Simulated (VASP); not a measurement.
# C in VASP: relaxation of cell and atoms with LDA

Aim: the relaxation of cell and atoms of C with LDA.

Everything below comes from runs of VASP 6.6.1. Logs are shortened: lines on timing, memory, paths and dates and some standing lists are left out, and cuts for length are marked.

## Step 1: The cell of the first run

The cell holds a slab with vacuum, 4 atoms: a = 2.456 Å, b = 2.456 Å, c = 24.134 Å, α = 90.00°, β = 90.00°, γ = 120.00°.

## Step 2: Relaxation of cell and atoms, LDA, target pressure 5 GPa, at which the enthalpy is minimised

File INCAR:

```
SYSTEM = C
PREC = Accurate ; ENCUT = 600
EDIFF = 1E-7 ; ISMEAR = 1
SIGMA = 0.1 ; LREAL = .False.
LASPH = .True. ; NELM = 120
ALGO = Normal ; ISIF = 3
LWAVE = .False. ; LCHARG = .False.
IBRION = 2 ; NSW = 80
EDIFFG = -0.05 ; PSTRESS = 50.0
GGA_COMPAT = .False. ; NELMIN = 4
```

File KPOINTS:

```
regular mesh
0
Gamma
  10 10 1
  0 0 0
```

File POSCAR:

```
C
1.0
    2.4562280000      0.0000000000      0.0000000000
   -1.2281140000      2.1271558455      0.0000000000
    0.0000000000      0.0000000000     24.1339600000
C
4
Direct
    0.0000000000      0.0000000000      0.5704690000
    0.0000000000      0.0000000000      0.4295310000
    0.3333330000      0.6666670000      0.4295250000
    0.6666670000      0.3333330000      0.5704750000
```

Potentials or basis: VASP PAW LDA potentials, release 64 (C).

The run is started by

```console
cat potpaw_LDA.64/C/POTCAR > POTCAR
mpirun -np 1 vasp_std > vasp.out
```

OUTCAR:

```text
SYSTEM = C
   PREC = Accurate
   ENCUT = 600
   EDIFF = 1E-7
   ISMEAR = 1
   LREAL = .False.
   LASPH = .True.
   NELM = 120
   ISIF = 3
   IBRION = 2
   NSW = 80
   EDIFFG = -0.05
   PSTRESS = 50.0
   NELMIN = 4

 ion  position               nearest neighbor table
   1  0.000  0.000  0.570-   4 1.42   4 1.42   4 1.42
   2  0.000  0.000  0.430-   3 1.42   3 1.42   3 1.42
   3  0.333  0.667  0.430-   2 1.42   2 1.42   2 1.42
   4  0.667  0.333  0.570-   1 1.42   1 1.42   1 1.42

  LATTYP: Found a hexagonal cell.
 ALAT       =     2.4562280000
 C/A-ratio  =     9.8256187943

  Lattice vectors:

 A1 = (   2.4562280000,   0.0000000000,   0.0000000000)
 A2 = (  -1.2281140000,   2.1271558455,   0.0000000000)
 A3 = (   0.0000000000,   0.0000000000,  24.1339600000)

Analysis of symmetry for initial positions (statically):
=====================================================================
 Subroutine PRICEL returns:
 Original cell was already a primitive cell.

 Routine SETGRP: Setting up the symmetry group for a
 hexagonal supercell.

 Subroutine GETGRP returns: Found 12 space group operations
 (whereof 12 operations were pure point group operations)
 out of a pool of 24 trial point group operations.

The static configuration has the point symmetry D_3d.

Analysis of symmetry for dynamics (positions and initial velocities):
=====================================================================
 Subroutine PRICEL returns:
 Original cell was already a primitive cell.

 Routine SETGRP: Setting up the symmetry group for a
 hexagonal supercell.

 Subroutine GETGRP returns: Found 12 space group operations
 (whereof 12 operations were pure point group operations)
 out of a pool of 24 trial point group operations.

The dynamic configuration has the point symmetry D_3d.

 Subroutine INISYM returns: Found 12 space group operations
 (whereof 12 operations are pure point group operations),
 and found     1 'primitive' translations

----------------------------------------------------------------------------------------

                                     Primitive cell

  volume of cell :     126.0946

  direct lattice vectors                    reciprocal lattice vectors
     2.456228000  0.000000000  0.000000000     0.407128328  0.235055650  0.000000000
    -1.228114000  2.127155845  0.000000000     0.000000000  0.470111300  0.000000000
     0.000000000  0.000000000 24.133960000     0.000000000  0.000000000  0.041435388

  length of vectors
     2.456228000  2.456228000 24.133960000     0.470111300  0.470111300  0.041435388

  position of ions in fractional coordinates (direct lattice)
     0.000000000  0.000000000  0.570469000
     0.000000000  0.000000000  0.429531000
     0.333333000  0.666667000  0.429525000
     0.666667000  0.333333000  0.570475000

  ion indices of the primitive-cell ions
   primitive index   ion index
                 1           1
                 2           2
                 3           3
                 4           4

----------------------------------------------------------------------------------------

 KPOINTS: regular mesh

Automatic generation of k-mesh.
 Grid dimensions read from file:
 generate k-points for:   10   10    1

 Generating k-lattice:

  Cartesian coordinates                     Fractional coordinates (reciprocal lattice)
     0.040712833  0.023505565  0.000000000     0.100000000  0.000000000  0.000000000
     0.000000000  0.047011130  0.000000000     0.000000000  0.100000000  0.000000000
     0.000000000  0.000000000  0.041435388     0.000000000  0.000000000  1.000000000

  Length of vectors
     0.047011130  0.047011130  0.041435388

  Shift w.r.t. Gamma in fractional coordinates (k-lattice)
     0.000000000  0.000000000  0.000000000

 Subroutine IBZKPT returns following result:
 ===========================================

 Found     14 irreducible k-points:

 Following reciprocal coordinates:
            Coordinates               Weight
  0.000000  0.000000  0.000000      1.000000
  0.100000  0.000000  0.000000      6.000000
  0.200000  0.000000  0.000000      6.000000
  0.300000  0.000000  0.000000      6.000000
  0.400000  0.000000  0.000000      6.000000
  0.500000  0.000000  0.000000      3.000000
  0.100000  0.100000  0.000000      6.000000
  0.200000  0.100000  0.000000     12.000000
  0.300000  0.100000  0.000000     12.000000
  0.400000  0.100000  0.000000     12.000000
  0.200000  0.200000  0.000000      6.000000
  0.300000  0.200000  0.000000     12.000000
  0.400000  0.200000  0.000000      6.000000
  0.300000  0.300000  0.000000      6.000000
   k-points           NKPTS =     14   k-points in BZ     NKDIM =     14   number of bands    NBANDS=     12
   number of dos      NEDOS =    301   number of ions     NIONS =      4
   total plane-waves  NPLWV =  78400
   dimension x,y,z NGX =    20 NGY =   20 NGZ =  196
   dimension x,y,z NGXF=    40 NGYF=   40 NGZF=  392
   ions per type =               4
   NGX,Y,Z   is equivalent  to a cutoff of  13.54, 13.54, 13.50 a.u.
   NGXF,Y,Z  is equivalent  to a cutoff of  27.07, 27.07, 27.00 a.u.
 SYSTEM =  C
   PREC   = accura    normal or accurate (medium, high low for compatibility)
   ISTART =      0    job   : 0-new  1-cont  2-samecut
   ICHARG =      2    charge: 1-file 2-atom 10-const
   ISPIN  =      1    spin polarized calculation?
   LNONCOLLINEAR =      F non collinear calculations
   LSORBIT =      F    spin-orbit coupling
   LASPH  =      T    aspherical Exc in radial PAW
   ENCUT  =  600.0 eV  44.10 Ry    6.64 a.u.   4.91  4.91 48.20*2*pi/ulx,y,z
   NELM   =    120;   NELMIN=  4; NELMDL= -5     # of ELM steps
   EDIFF  = 0.1E-06   stopping-criterion for ELM
   LREAL  =      F    real-space projection
   EDIFFG = -.5E-01   stopping-criterion for IOM
   NSW    =     80    number of steps for IOM
   IBRION =      2    ionic relax: 0-MD 1-quasi-New 2-CG
   NFREE  =      1    steps in history (QN), initial steepest desc. (CG)
   ISIF   =      3    stress and relaxation
   ISYM   =      2    0-nonsym 1-usesym 2-fastsym
   POTIM  = 0.5000    time-step for ionic-motion
   TEBEG  =    0.0;   TEEND  =   0.0 temperature during run
   PSTRESS=   50.0 pullay stress
   NELECT =      16.0000    total number of electrons
   NUPDOWN=      -1.0000    fix difference up-down
   EMIN   =  10.00;   EMAX   =-10.00  energy-range for DOS
   EFERMI =   0.00;   METHOD = LEGACY
   ISMEAR =     1;   SIGMA  =   0.10  broadening in eV -4-tet -1-fermi 0-gaus
   EFERMI_NEDOS =   21; number of points for ismear=-14 and -15
   IALGO  =     38    algorithm
   IMIX   =      4    mixing-type and parameters
     AMIX     =   0.40;   BMIX     =  1.00
     AMIX_MAG =   1.60;   BMIX_MAG =  1.00
  volume/ion in A,a.u.               =      31.52       212.73
  Fermi-wavevector in a.u.,A,eV,Ry     =   0.822652  1.554586  9.207821  0.676756
  Thomas-Fermi vector in A             =   1.934024
   LORBIT       =      0    0 simple, 1 ext, 2 COOP (PROOUT), +10 PAW based schemes
   GGA     = CA    functional components
   LHFCALC =     F    Hartree Fock is set to
   AEXX    =    0.0000 exact exchange contribution
   IVDW    =     0    specifies the selected vdW correction
   LEPSILON=     F    determine dielectric tensor
   LRPA    =     F    only Hartree local field effects (RPA)
 conjugate gradient relaxation of ions
 non-spin polarized calculation
 Methfessel and Paxton  Order N= 1 SIGMA  =   0.10
  energy-cutoff  :      600.00
  volume of cell :      126.09
 maximum number of plane-waves:      4271
 NGX is ok and might be reduce to    20

--------------------------------------- Ionic step        1  -------------------------------------------

 number of electron      16.0000000 magnetization

 Free energy of the ion-electron system (eV)
  ---------------------------------------------------
  ext. energy  EPLUGINS =         0.00000000
  ---------------------------------------------------
  free energy    TOTEN  =       -40.41722909 eV

  energy without entropy =      -40.41757696  energy(sigma->0) =      -40.41734505

------------------------ aborting loop because EDIFF is reached ----------------------------------------

  FORCE on cell =-STRESS in cart. coord.  units (eV):
  Direction    XX          YY          ZZ          XY          YZ          ZX
  --------------------------------------------------------------------------------------
  -------------------------------------------------------------------------------------
  Total       -1.1626224     -1.1626224     -0.1320833      0.0000000      0.0000000     -0.0000000
  in kB      -14.7724553    -14.7724553     -1.6782709      0.0000000      0.0000000     -0.0000000
  external PRESSURE =     -60.4077272 kB  Pullay stress =      50.0000000 kB
[... 743 lines left out ...]
 k-point    14 :       0.3000    0.3000    0.0000
  band No.  band energies     occupation
      1      -5.9317      2.00000
      2      -3.7149      2.00000
      3      -3.0422      2.00000
      4       1.4752      2.00000
      5       4.0689      2.00000
      6       5.6442      2.00000
      7       6.3866      2.00000
      8      10.6903      2.00000
      9      11.3859      2.00000
     10      17.4718      0.00000
     11      20.8365      0.00000
     12      22.5560      0.00000

[... ionic steps 4 to 54 ...]

--------------------------------------- Ionic step       55  -------------------------------------------

 number of electron      16.0000001 magnetization

------------------------ aborting loop because EDIFF is reached ----------------------------------------

  FORCE on cell =-STRESS in cart. coord.  units (eV):
  Direction    XX          YY          ZZ          XY          YZ          ZX
  --------------------------------------------------------------------------------------
  -------------------------------------------------------------------------------------
  Total        0.5101070      0.5101070      1.0930403      0.0000000      0.0000000      0.0000000
  in kB       24.7068419     24.7068419     52.9409991      0.0000000      0.0000000      0.0000000
  external PRESSURE =     -15.8817724 kB  Pullay stress =      50.0000000 kB
[... 65 lines left out ...]
  enthalpy is  TOTEN    =       -39.3218650948 eV   P V=        1.0298911119

--------------------------------------- Ionic step       57  -------------------------------------------

 number of electron      16.0000001 magnetization

 Free energy of the ion-electron system (eV)
  ---------------------------------------------------
  ext. energy  EPLUGINS =         0.00000000
  ---------------------------------------------------
  free energy    TOTEN  =       -40.35135321 eV

  energy without entropy =      -40.35170108  energy(sigma->0) =      -40.35146916

 E-fermi :   4.8793     XC(G=0): -11.0990

 val. band max:        4.7951437373   @ k =   0.3000   0.3000   0.0000
 cond. band min:       5.8407289124   @ k =   0.3000   0.3000   0.0000
 fundamental gap:      1.0455851751
 Fermi energy:         4.8793319587

 k-point     1 :       0.0000    0.0000    0.0000
  band No.  band energies     occupation
      1     -14.5466      2.00000
      2     -14.1017      2.00000
      3      -3.8246      2.00000
      4      -1.2840      2.00000
      5       2.2440      2.00000
      6       2.2441      2.00000
      7       2.2721      2.00000
      8       2.2721      2.00000
      9       9.3750      0.00000
     10      13.7332      0.00000
     11      13.7332      0.00000
     12      13.8097      0.00000
[... 224 lines left out ...]
  FREE ENERGIE OF THE ION-ELECTRON SYSTEM (eV)
  ---------------------------------------------------
  free  energy   TOTEN  =       -40.3513532065 eV

  energy  without entropy=      -40.3517010808  energy(sigma->0) =      -40.35146916

  enthalpy is  TOTEN    =       -39.3220554022 eV   P V=        1.0292978043

 reached required accuracy - stopping structural energy minimisation
```

Run time: 19 min. Hardware: 1 thread of Intel Xeon 8481C, shared host; peak memory 0.23 GiB.

What came out:

- Free energy: -40.3514 eV
- Relaxed volume: 8.25 Å³/atom
- Relaxed cell: a = 2.436 Å, b = 2.436 Å, c = 6.416 Å, α = 90.00°, β = 90.00°, γ = 120.00°
- Space group after relaxing (to 0.1 Å): P6_3/mmc (No. 194)
- Energy change on relaxing (the run minimises the enthalpy): +16.5 meV/atom
- Ionic steps: 57
- Largest force after relaxing: 0.028 eV/Å

Forces in eV/Å, atoms in the order of the input:
```
C    0.000  0.000  0.006
C    0.000  0.000 -0.006
C    0.000  0.000 -0.028
C    0.000  0.000  0.028
```

The path:
```
step  energy change (eV)  largest force (eV/Å)  pressure (GPa)  volume (Å³)
   1              0.0000                0.0093           -1.04       126.09
   3              0.0760                0.0029            4.39       118.83
   5              0.1746                0.4360            4.45        96.62
   7              0.2609                0.6298            4.74        93.16
   9              0.3413                1.1292            8.95        81.89
  11              0.7352                1.9726           18.55        65.59
  13              0.7018                1.9993           18.00        64.54
  15              0.5998                2.1116           15.79        60.25
  17              0.6853                2.5469            7.88        42.01
  19           2423.6086            34320.4195         3922.21        40.86
  21            201.6776              793.2078         1699.54        16.02
  23             72.8928              262.0085          978.88        16.32
  25             25.8075               28.9283          413.78        16.81
  27             19.4311               12.1092          257.88        17.33
  29             18.8857               12.2639          240.03        17.42
  31             17.9087                8.1252          239.59        17.67
  33             17.2990                8.1576          223.58        17.89
  35             14.8885                9.2071          157.55        18.91
  37              9.0317               11.2088           -0.80        23.27
  39              7.2497                8.1464          -59.03        28.00
  41              3.7321                4.9006          -36.88        26.14
  43              1.5656                2.8502           27.50        24.30
  45              1.0683                1.1570           30.97        25.09
  47              0.7688                1.2460           11.19        26.81
  49              0.3947                0.4184            4.08        28.84
  51              0.2403                0.3695           13.90        29.83
  53              0.0779                0.1086            7.10        32.66
  55              0.0639                0.0348            3.41        33.08
  57              0.0659                0.0276            5.15        32.98
```

Final structure:
```cif
data_structure
_symmetry_space_group_name_H-M 'P 1'
_symmetry_Int_Tables_number 1
_cell_length_a 2.4364
_cell_length_b 2.4364
_cell_length_c 6.4156
_cell_angle_alpha 90.000
_cell_angle_beta 90.000
_cell_angle_gamma 120.000
_cell_volume 32.98
loop_
_atom_site_label
_atom_site_type_symbol
_atom_site_fract_x
_atom_site_fract_y
_atom_site_fract_z
_atom_site_occupancy
C1 C 0.00000 0.00000 0.74716 1
C2 C 0.00000 0.00000 0.25284 1
C3 C 0.33333 0.66667 0.25293 1
C4 C 0.66667 0.33333 0.74707 1
```

Caveat: the cell is relaxed towards a set pressure, so the run minimises the enthalpy, not the energy; the volume moved by over 15 % at a fixed basis, so the end points are rough; there is no dipole correction, which matters where the two faces differ; the relaxation moved the vacuum too, so the length across it says nothing of the material; the relaxation stopped at a loose force limit of 0.05 eV/Å, so its end isn't a converged minimum.
